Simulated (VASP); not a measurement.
TiSb2: single point with BLYP+D3(BJ)

TiSb2:

```
Ti Sb
1.0
    -3.30839    3.30839    2.85038
     3.30839   -3.30839    2.85038
     3.30839    3.30839   -2.85038
Ti Sb
2 4
Cartesian
  0.0000 0.0000 1.4252
  0.0000 0.0000 4.2756
  1.0116 4.3200 0.0000
  1.0116 2.2968 2.8504
  2.2968 1.0116 0.0000
  2.2968 -1.0116 2.8504
```

| Property | Result |
| --- | --- |
| Program | VASP 6.6.1 |
| Task | single point |
| Functional | BLYP |
| Dispersion | D3(BJ) |
| Potentials or basis | VASP PAW PBE potentials, release 64 (Ti_sv, Sb) |
| Cutoff | 500 eV |
| k mesh | 7 × 7 × 7 |
| Occupations | fermi-dirac, width 0.1 eV |
| Spin | no spin polarisation |

```yaml
Pressure: 0.4 GPa
Largest_force: 0.021 eV/Å
Band_gap_on_the_k_mesh: zero (bands 22 and 23 overlap by 0.48 eV)
Dispersion_energy_per_atom: -1.453 eV
```

Forces in eV/Å, atoms in the order of the input:
```
Ti   0.000  0.000  0.000
Ti   0.000  0.000  0.000
Sb   0.015  0.015  0.000
Sb   0.015 -0.015  0.000
Sb  -0.015  0.015  0.000
Sb  -0.015 -0.015  0.000
```

Stress tensor (GPa, compression positive):
```
0.41 0.00 0.00
0.00 0.41 0.00
0.00 0.00 0.25
```

Levels at points of the mesh, in eV from the Fermi level:
```csv
k point,band 20,band 21,band 22,band 23,band 24,band 25
"(0.00, 0.00, 0.00)",-2.33,-1.68,-0.91,0.53,0.84,1.53
```

It took 120 s on 1 thread of Intel(R) Xeon(R) 6975P-C (Granite Rapids), with other jobs on the host, peak memory 0.31 GiB.

Caveat: the dispersion term is far too large for a dense solid, which distorts pressure and volume; the PAW data sets were made with another functional, which shifts forces and pressure a little; spin-orbit coupling is left out, which moves the levels of the heavy elements.
